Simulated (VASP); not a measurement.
# CmAs (Fm-3m) in VASP: further runs, part 2 of 7

VASP 6.6.1. Earlier steps stand in the parts before.

## 6. Equation of state, PBE, collinear spin, 24.91 Å³/atom (24.91 Å³/atom)

INCAR reads:

```
PREC     = Accurate       # precision mode
ENCUT    = 340            # plane-wave cutoff, eV
EDIFF    = 1E-6           # SCF threshold, eV
ISMEAR   = 0              # smearing method
SIGMA    = 0.05           # smearing width, eV
LREAL    = False          # projectors in reciprocal space
LASPH    = True           # aspherical terms in the spheres
NELM     = 100            # most SCF steps
ALGO     = Normal         # electronic algorithm
ISIF     = 2              # what is computed and relaxed
LWAVE    = False          # write WAVECAR
LCHARG   = False          # write CHGCAR
ISPIN    = 2              # spin polarisation
MAGMOM   = 7 0            # initial moments
LORBIT   = 11             # projections on sites
LMAXMIX  = 6              # l up to which the mixer works
GGA      = PE             # functional
ADDGRID  = False
```

KPOINTS reads:

```
Automatic mesh
0
Gamma
  2 2 2
```

POSCAR reads:

```
CmAs
1.0
    0.0000000000      2.9206949319      2.9206949319
    2.9206949319      0.0000000000      2.9206949319
    2.9206949319      2.9206949319      0.0000000000
Cm As
1 1
Direct
    0.5000000000      0.5000000000      0.5000000000
    0.0000000000      0.0000000000      0.0000000000
```

Potentials or basis: VASP PAW PBE potentials, release 64 (Cm, As).

On the command line:

```console
cat potpaw_PBE.64/Cm/POTCAR potpaw_PBE.64/As/POTCAR > POTCAR
mpirun -np 1 vasp_std > vasp.out
```

Run time: 29 s. Hardware: 1 thread of AMD EPYC 7R13 (Zen 3), shared host; peak memory 0.15 GiB.

These settings weren't tested for convergence.

Results:

| Item | Value |
| --- | --- |
| Free energy | -24.2621 eV |
| Pressure | -1.2 GPa |
| Net moment | 6.25 μB per cell |
| Site moments | Cm +6.41; As -0.22 μB |
| Valence electrons inside the program's atomic spheres | Cm 16.20; As 2.86 |

Caveat: the k points lie up to 0.93 Å⁻¹ apart, too coarse for converged energies, forces and pressures; the magnetic or orbital state may not be the lowest; spin-orbit coupling is left out, which moves the levels of the heavy elements.

## 7. Equation of state, PBE, collinear spin, 26.46 Å³/atom (26.46 Å³/atom)

INCAR is that of step 6.

KPOINTS is that of step 6.

POSCAR reads:

```
CmAs
1.0
    0.0000000000      2.9797147713      2.9797147713
    2.9797147713      0.0000000000      2.9797147713
    2.9797147713      2.9797147713      0.0000000000
Cm As
1 1
Direct
    0.5000000000      0.5000000000      0.5000000000
    0.0000000000      0.0000000000      0.0000000000
```

On the command line:

```console
cat potpaw_PBE.64/Cm/POTCAR potpaw_PBE.64/As/POTCAR > POTCAR
mpirun -np 1 vasp_std > vasp.out
```

It took 29 s on 1 thread of AMD EPYC 7R13 (Zen 3), shared host; peak memory 0.15 GiB.

These settings weren't tested for convergence.

What came out:

```yaml
Free_energy: -24.1986 eV
Pressure: -5.4 GPa
Net_moment: 6.25 μB per cell
Site_moments: Cm +6.45; As -0.24 μB
Valence_electrons_inside_the_program's_atomic_spheres: Cm 16.12; As 2.82
```

Caveat: the k points lie up to 0.91 Å⁻¹ apart, too coarse for converged energies, forces and pressures; the magnetic or orbital state may not be the lowest; spin-orbit coupling is left out, which moves the levels of the heavy elements.

## 8. Equation of state, PBE, collinear spin, 24.91 Å³/atom (24.91 Å³/atom)

INCAR, as its differences from that of step 7:

```diff
@@ -1,3 +1,3 @@
 PREC     = Accurate       # precision mode
-ENCUT    = 340            # plane-wave cutoff, eV
+ENCUT    = 400            # plane-wave cutoff, eV
 EDIFF    = 1E-6           # SCF threshold, eV
```

KPOINTS is that of step 7.

POSCAR reads:

```
CmAs
1.0
    0.0000000000      2.9206949319      2.9206949319
    2.9206949319      0.0000000000      2.9206949319
    2.9206949319      2.9206949319      0.0000000000
Cm As
1 1
Direct
    0.5000000000      0.5000000000      0.5000000000
    0.0000000000      0.0000000000      0.0000000000
```

On the command line:

```console
cat potpaw_PBE.64/Cm/POTCAR potpaw_PBE.64/As/POTCAR > POTCAR
mpirun -np 1 vasp_std > vasp.out
```

It took 35 s on 1 thread of AMD EPYC 7R13 (Zen 3), shared host; peak memory 0.15 GiB.

These settings weren't tested for convergence.

What came out:

- Free energy: -24.2633 eV
- Pressure: -1.0 GPa
- Net moment: 6.25 μB per cell
- Site moments: Cm +6.42; As -0.22 μB
- Valence electrons inside the program's atomic spheres: Cm 16.20; As 2.86

Caveat: the k points lie up to 0.93 Å⁻¹ apart, too coarse for converged energies, forces and pressures; the magnetic or orbital state may not be the lowest; spin-orbit coupling is left out, which moves the levels of the heavy elements.

## 9. Equation of state, PBE, collinear spin, 26.46 Å³/atom (26.46 Å³/atom)

INCAR is that of step 8.

KPOINTS is that of step 8.

POSCAR reads:

```
CmAs
1.0
    0.0000000000      2.9797147713      2.9797147713
    2.9797147713      0.0000000000      2.9797147713
    2.9797147713      2.9797147713      0.0000000000
Cm As
1 1
Direct
    0.5000000000      0.5000000000      0.5000000000
    0.0000000000      0.0000000000      0.0000000000
```

Potentials or basis: VASP PAW PBE potentials, release 64 (Cm, As).

On the command line:

```console
cat potpaw_PBE.64/Cm/POTCAR potpaw_PBE.64/As/POTCAR > POTCAR
mpirun -np 1 vasp_std > vasp.out
```

Run time: 33 s. Hardware: 1 thread of AMD EPYC 7R13 (Zen 3), shared host; peak memory 0.15 GiB.

These settings weren't tested for convergence.

Results:

```yaml
Free_energy: -24.2016 eV
Pressure: -5.3 GPa
Net_moment: 6.25 μB per cell
Site_moments: Cm +6.45; As -0.24 μB
Valence_electrons_inside_the_program's_atomic_spheres: Cm 16.12; As 2.82
```

Caveat: the k points lie up to 0.91 Å⁻¹ apart, too coarse for converged energies, forces and pressures; the magnetic or orbital state may not be the lowest; spin-orbit coupling is left out, which moves the levels of the heavy elements.

## 10. Equation of state, PBE, collinear spin, 24.91 Å³/atom (24.91 Å³/atom)

INCAR, as its differences from that of step 9:

```diff
@@ -1,3 +1,3 @@
 PREC     = Accurate       # precision mode
-ENCUT    = 400            # plane-wave cutoff, eV
+ENCUT    = 460            # plane-wave cutoff, eV
 EDIFF    = 1E-6           # SCF threshold, eV
```

KPOINTS is that of step 9.

POSCAR reads:

```
CmAs
1.0
    0.0000000000      2.9206949319      2.9206949319
    2.9206949319      0.0000000000      2.9206949319
    2.9206949319      2.9206949319      0.0000000000
Cm As
1 1
Direct
    0.5000000000      0.5000000000      0.5000000000
    0.0000000000      0.0000000000      0.0000000000
```

On the command line:

```console
cat potpaw_PBE.64/Cm/POTCAR potpaw_PBE.64/As/POTCAR > POTCAR
mpirun -np 1 vasp_std > vasp.out
```

Run time: 25 s. Hardware: 1 thread of AMD EPYC 7R13 (Zen 3), shared host; peak memory 0.17 GiB.

These settings weren't tested for convergence.

What came out:

```
Free energy                                           : -24.2604 eV
Pressure                                              : -1.2 GPa
Net moment                                            : 6.25 μB per cell
Site moments                                          : Cm +6.42; As -0.22 μB
Valence electrons inside the program's atomic spheres : Cm 16.19; As 2.86
```

Caveat: the k points lie up to 0.93 Å⁻¹ apart, too coarse for converged energies, forces and pressures; the magnetic or orbital state may not be the lowest; spin-orbit coupling is left out, which moves the levels of the heavy elements.

## 11. Equation of state, PBE, collinear spin, 26.46 Å³/atom (26.46 Å³/atom)

INCAR is that of step 10.

KPOINTS is that of step 10.

POSCAR reads:

```
CmAs
1.0
    0.0000000000      2.9797147713      2.9797147713
    2.9797147713      0.0000000000      2.9797147713
    2.9797147713      2.9797147713      0.0000000000
Cm As
1 1
Direct
    0.5000000000      0.5000000000      0.5000000000
    0.0000000000      0.0000000000      0.0000000000
```

On the command line:

```console
cat potpaw_PBE.64/Cm/POTCAR potpaw_PBE.64/As/POTCAR > POTCAR
mpirun -np 1 vasp_std > vasp.out
```

Wall time 39 s (1 thread of AMD EPYC 7R13 (Zen 3), shared host); peak memory 0.17 GiB.

These settings weren't tested for convergence.

What came out:

* Free energy: -24.1986 eV
* Pressure: -5.3 GPa
* Net moment: 6.25 μB per cell
* Site moments: Cm +6.45; As -0.24 μB
* Valence electrons inside the program's atomic spheres: Cm 16.12; As 2.82

Caveat: the k points lie up to 0.91 Å⁻¹ apart, too coarse for converged energies, forces and pressures; the magnetic or orbital state may not be the lowest; spin-orbit coupling is left out, which moves the levels of the heavy elements.

## 12. Equation of state, PBE, collinear spin, 24.91 Å³/atom (24.91 Å³/atom)

INCAR, as its differences from that of step 11:

```diff
@@ -1,3 +1,3 @@
 PREC     = Accurate       # precision mode
-ENCUT    = 460            # plane-wave cutoff, eV
+ENCUT    = 520            # plane-wave cutoff, eV
 EDIFF    = 1E-6           # SCF threshold, eV
```

KPOINTS is that of step 11.

POSCAR reads:

```
CmAs
1.0
    0.0000000000      2.9206949319      2.9206949319
    2.9206949319      0.0000000000      2.9206949319
    2.9206949319      2.9206949319      0.0000000000
Cm As
1 1
Direct
    0.5000000000      0.5000000000      0.5000000000
    0.0000000000      0.0000000000      0.0000000000
```

Potentials or basis: VASP PAW PBE potentials, release 64 (Cm, As).

On the command line:

```console
cat potpaw_PBE.64/Cm/POTCAR potpaw_PBE.64/As/POTCAR > POTCAR
mpirun -np 1 vasp_std > vasp.out
```

It took 29 s on 1 thread of AMD EPYC 7R13 (Zen 3), shared host; peak memory 0.19 GiB.

No test shows these settings to be converged.

What came out:

| Item | Value |
| --- | --- |
| Free energy | -24.2621 eV |
| Pressure | -1.1 GPa |
| Net moment | 6.25 μB per cell |
| Site moments | Cm +6.42; As -0.22 μB |
| Valence electrons inside the program's atomic spheres | Cm 16.19; As 2.86 |

Caveat: the k points lie up to 0.93 Å⁻¹ apart, too coarse for converged energies, forces and pressures; the magnetic or orbital state may not be the lowest; spin-orbit coupling is left out, which moves the levels of the heavy elements.

## 13. Equation of state, PBE, collinear spin, 26.46 Å³/atom (26.46 Å³/atom)

INCAR is that of step 12.

KPOINTS is that of step 12.

POSCAR reads:

```
CmAs
1.0
    0.0000000000      2.9797147713      2.9797147713
    2.9797147713      0.0000000000      2.9797147713
    2.9797147713      2.9797147713      0.0000000000
Cm As
1 1
Direct
    0.5000000000      0.5000000000      0.5000000000
    0.0000000000      0.0000000000      0.0000000000
```

On the command line:

```console
cat potpaw_PBE.64/Cm/POTCAR potpaw_PBE.64/As/POTCAR > POTCAR
mpirun -np 1 vasp_std > vasp.out
```

Wall time 35 s (1 thread of AMD EPYC 7R13 (Zen 3), shared host); peak memory 0.19 GiB.

No test shows these settings to be converged.

What came out:

| Quantity | Value |
| --- | --- |
| Free energy | -24.2005 eV |
| Pressure | -5.2 GPa |
| Net moment | 6.25 μB per cell |
| Site moments | Cm +6.45; As -0.24 μB |
| Valence electrons inside the program's atomic spheres | Cm 16.11; As 2.82 |

Caveat: the k points lie up to 0.91 Å⁻¹ apart, too coarse for converged energies, forces and pressures; the magnetic or orbital state may not be the lowest; spin-orbit coupling is left out, which moves the levels of the heavy elements.

## 14. Equation of state, PBE, collinear spin, 24.91 Å³/atom (24.91 Å³/atom)

INCAR, as its differences from that of step 13:

```diff
@@ -1,3 +1,3 @@
 PREC     = Accurate       # precision mode
-ENCUT    = 520            # plane-wave cutoff, eV
+ENCUT    = 280            # plane-wave cutoff, eV
 EDIFF    = 1E-6           # SCF threshold, eV
```

KPOINTS reads:

```
Automatic mesh
0
Gamma
  3 3 3
```

POSCAR reads:

```
CmAs
1.0
    0.0000000000      2.9206949319      2.9206949319
    2.9206949319      0.0000000000      2.9206949319
    2.9206949319      2.9206949319      0.0000000000
Cm As
1 1
Direct
    0.5000000000      0.5000000000      0.5000000000
    0.0000000000      0.0000000000      0.0000000000
```

On the command line:

```console
cat potpaw_PBE.64/Cm/POTCAR potpaw_PBE.64/As/POTCAR > POTCAR
mpirun -np 1 vasp_std > vasp.out
```

Wall time 20 s (1 thread of AMD EPYC 7R13 (Zen 3), shared host); peak memory 0.13 GiB.

No test shows these settings to be converged.

What came out:

```
Free energy                                           : -24.8659 eV
Band gap on the k mesh                                : zero (filled and empty bands overlap)
Net moment                                            : 7.00 μB per cell
Site moments                                          : Cm +6.72; As -0.11 μB
Valence electrons inside the program's atomic spheres : Cm 16.21; As 2.89
```

Caveat: the k points lie up to 0.62 Å⁻¹ apart, too coarse for converged energies and pressures of a metal; the cutoff is under 1.25 times the usual one of these potentials, so pressure, stress and relaxed cells hold a basis-set (Pulay) error; the magnetic or orbital state may not be the lowest; spin-orbit coupling is left out, which moves the levels of the heavy elements.

## 15. Equation of state, PBE, collinear spin, 26.46 Å³/atom (26.46 Å³/atom)

INCAR is that of step 14.

KPOINTS is that of step 14.

POSCAR reads:

```
CmAs
1.0
    0.0000000000      2.9797147713      2.9797147713
    2.9797147713      0.0000000000      2.9797147713
    2.9797147713      2.9797147713      0.0000000000
Cm As
1 1
Direct
    0.5000000000      0.5000000000      0.5000000000
    0.0000000000      0.0000000000      0.0000000000
```

Potentials or basis: VASP PAW PBE potentials, release 64 (Cm, As).

On the command line:

```console
cat potpaw_PBE.64/Cm/POTCAR potpaw_PBE.64/As/POTCAR > POTCAR
mpirun -np 1 vasp_std > vasp.out
```

Run time: 42 s. Hardware: 1 thread of AMD EPYC 7R13 (Zen 3), shared host; peak memory 0.13 GiB.

These settings weren't tested for convergence.

What came out:

| Quantity | Value |
| --- | --- |
| Free energy | -24.8778 eV |
| Band gap on the k mesh | zero (filled and empty bands overlap) |
| Net moment | 7.00 μB per cell |
| Site moments | Cm +6.73; As -0.12 μB |
| Valence electrons inside the program's atomic spheres | Cm 16.14; As 2.85 |

Caveat: the k points lie up to 0.61 Å⁻¹ apart, too coarse for converged energies and pressures of a metal; the cutoff is under 1.25 times the usual one of these potentials, so pressure, stress and relaxed cells hold a basis-set (Pulay) error; the magnetic or orbital state may not be the lowest; spin-orbit coupling is left out, which moves the levels of the heavy elements.

## 16. Equation of state, PBE, collinear spin, 24.91 Å³/atom (24.91 Å³/atom)

INCAR, as its differences from that of step 15:

```diff
@@ -1,3 +1,3 @@
 PREC     = Accurate       # precision mode
-ENCUT    = 280            # plane-wave cutoff, eV
+ENCUT    = 650            # plane-wave cutoff, eV
 EDIFF    = 1E-6           # SCF threshold, eV
```

KPOINTS reads:

```
Automatic mesh
0
Gamma
  2 2 2
```

POSCAR reads:

```
CmAs
1.0
    0.0000000000      2.9206949319      2.9206949319
    2.9206949319      0.0000000000      2.9206949319
    2.9206949319      2.9206949319      0.0000000000
Cm As
1 1
Direct
    0.5000000000      0.5000000000      0.5000000000
    0.0000000000      0.0000000000      0.0000000000
```

On the command line:

```console
cat potpaw_PBE.64/Cm/POTCAR potpaw_PBE.64/As/POTCAR > POTCAR
mpirun -np 1 vasp_std > vasp.out
```

It took 39 s on 1 thread of AMD EPYC 7R13 (Zen 3), shared host; peak memory 0.23 GiB.

These settings weren't tested for convergence.

Results:

```
Free energy                                           : -24.2633 eV
Pressure                                              : -1.0 GPa
Net moment                                            : 6.25 μB per cell
Site moments                                          : Cm +6.42; As -0.22 μB
Valence electrons inside the program's atomic spheres : Cm 16.19; As 2.86
```

Caveat: the k points lie up to 0.93 Å⁻¹ apart, too coarse for converged energies, forces and pressures; the magnetic or orbital state may not be the lowest; spin-orbit coupling is left out, which moves the levels of the heavy elements.

## 17. Equation of state, PBE, collinear spin, 26.46 Å³/atom (26.46 Å³/atom)

INCAR is that of step 16.

KPOINTS is that of step 16.

POSCAR reads:

```
CmAs
1.0
    0.0000000000      2.9797147713      2.9797147713
    2.9797147713      0.0000000000      2.9797147713
    2.9797147713      2.9797147713      0.0000000000
Cm As
1 1
Direct
    0.5000000000      0.5000000000      0.5000000000
    0.0000000000      0.0000000000      0.0000000000
```

On the command line:

```console
cat potpaw_PBE.64/Cm/POTCAR potpaw_PBE.64/As/POTCAR > POTCAR
mpirun -np 1 vasp_std > vasp.out
```

Run time: 56 s. Hardware: 1 thread of AMD EPYC 7R13 (Zen 3), shared host; peak memory 0.23 GiB.

These settings weren't tested for convergence.

Results:

| Property | Result |
| --- | --- |
| Free energy | -24.2015 eV |
| Pressure | -5.0 GPa |
| Net moment | 6.25 μB per cell |
| Site moments | Cm +6.45; As -0.24 μB |
| Valence electrons inside the program's atomic spheres | Cm 16.11; As 2.82 |

Caveat: the k points lie up to 0.91 Å⁻¹ apart, too coarse for converged energies, forces and pressures; the magnetic or orbital state may not be the lowest; spin-orbit coupling is left out, which moves the levels of the heavy elements.

## 18. Equation of state, PBE, collinear spin, 24.91 Å³/atom (24.91 Å³/atom)

INCAR, as its differences from that of step 17:

```diff
@@ -1,3 +1,3 @@
 PREC     = Accurate       # precision mode
-ENCUT    = 650            # plane-wave cutoff, eV
+ENCUT    = 340            # plane-wave cutoff, eV
 EDIFF    = 1E-6           # SCF threshold, eV
```

KPOINTS reads:

```
Automatic mesh
0
Gamma
  3 3 3
```

POSCAR reads:

```
CmAs
1.0
    0.0000000000      2.9206949319      2.9206949319
    2.9206949319      0.0000000000      2.9206949319
    2.9206949319      2.9206949319      0.0000000000
Cm As
1 1
Direct
    0.5000000000      0.5000000000      0.5000000000
    0.0000000000      0.0000000000      0.0000000000
```

Potentials or basis: VASP PAW PBE potentials, release 64 (Cm, As).

On the command line:

```console
cat potpaw_PBE.64/Cm/POTCAR potpaw_PBE.64/As/POTCAR > POTCAR
mpirun -np 1 vasp_std > vasp.out
```

Run time: 25 s. Hardware: 1 thread of AMD EPYC 7R13 (Zen 3), shared host; peak memory 0.15 GiB.

These settings weren't tested for convergence.

What came out:

```
Free energy                                           : -24.9000 eV
Pressure                                              : 2.8 GPa
Band gap on the k mesh                                : zero (filled and empty bands overlap)
Net moment                                            : 7.00 μB per cell
Site moments                                          : Cm +6.72; As -0.11 μB
Valence electrons inside the program's atomic spheres : Cm 16.20; As 2.89
```

Caveat: the k points lie up to 0.62 Å⁻¹ apart, too coarse for converged energies and pressures of a metal; the magnetic or orbital state may not be the lowest; spin-orbit coupling is left out, which moves the levels of the heavy elements.

## 19. Equation of state, PBE, collinear spin, 26.46 Å³/atom (26.46 Å³/atom)

INCAR is that of step 18.

KPOINTS is that of step 18.

POSCAR reads:

```
CmAs
1.0
    0.0000000000      2.9797147713      2.9797147713
    2.9797147713      0.0000000000      2.9797147713
    2.9797147713      2.9797147713      0.0000000000
Cm As
1 1
Direct
    0.5000000000      0.5000000000      0.5000000000
    0.0000000000      0.0000000000      0.0000000000
```

On the command line:

```console
cat potpaw_PBE.64/Cm/POTCAR potpaw_PBE.64/As/POTCAR > POTCAR
mpirun -np 1 vasp_std > vasp.out
```

Wall time 37 s (1 thread of AMD EPYC 7R13 (Zen 3), shared host); peak memory 0.15 GiB.

No test shows these settings to be converged.

Results:

```yaml
Free_energy: -24.9123 eV
Pressure: -1.6 GPa
Band_gap_on_the_k_mesh: zero (filled and empty bands overlap)
Net_moment: 7.00 μB per cell
Site_moments: Cm +6.74; As -0.12 μB
Valence_electrons_inside_the_program's_atomic_spheres: Cm 16.12; As 2.85
```

Caveat: the k points lie up to 0.61 Å⁻¹ apart, too coarse for converged energies and pressures of a metal; the magnetic or orbital state may not be the lowest; spin-orbit coupling is left out, which moves the levels of the heavy elements.

## 20. Equation of state, PBE, collinear spin, 24.91 Å³/atom (24.91 Å³/atom)

INCAR, as its differences from that of step 19:

```diff
@@ -1,3 +1,3 @@
 PREC     = Accurate       # precision mode
-ENCUT    = 340            # plane-wave cutoff, eV
+ENCUT    = 400            # plane-wave cutoff, eV
 EDIFF    = 1E-6           # SCF threshold, eV
```

KPOINTS is that of step 19.

POSCAR reads:

```
CmAs
1.0
    0.0000000000      2.9206949319      2.9206949319
    2.9206949319      0.0000000000      2.9206949319
    2.9206949319      2.9206949319      0.0000000000
Cm As
1 1
Direct
    0.5000000000      0.5000000000      0.5000000000
    0.0000000000      0.0000000000      0.0000000000
```

On the command line:

```console
cat potpaw_PBE.64/Cm/POTCAR potpaw_PBE.64/As/POTCAR > POTCAR
mpirun -np 1 vasp_std > vasp.out
```

It took 27 s on 1 thread of AMD EPYC 7R13 (Zen 3), shared host; peak memory 0.16 GiB.

These settings weren't tested for convergence.

Results:

```
Free energy                                           : -24.9026 eV
Pressure                                              : 3.2 GPa
Band gap on the k mesh                                : zero (filled and empty bands overlap)
Net moment                                            : 7.00 μB per cell
Site moments                                          : Cm +6.73; As -0.11 μB
Valence electrons inside the program's atomic spheres : Cm 16.20; As 2.89
```

Caveat: the k points lie up to 0.62 Å⁻¹ apart, too coarse for converged energies and pressures of a metal; the magnetic or orbital state may not be the lowest; spin-orbit coupling is left out, which moves the levels of the heavy elements.

(Part 2 of 7 ends here.)
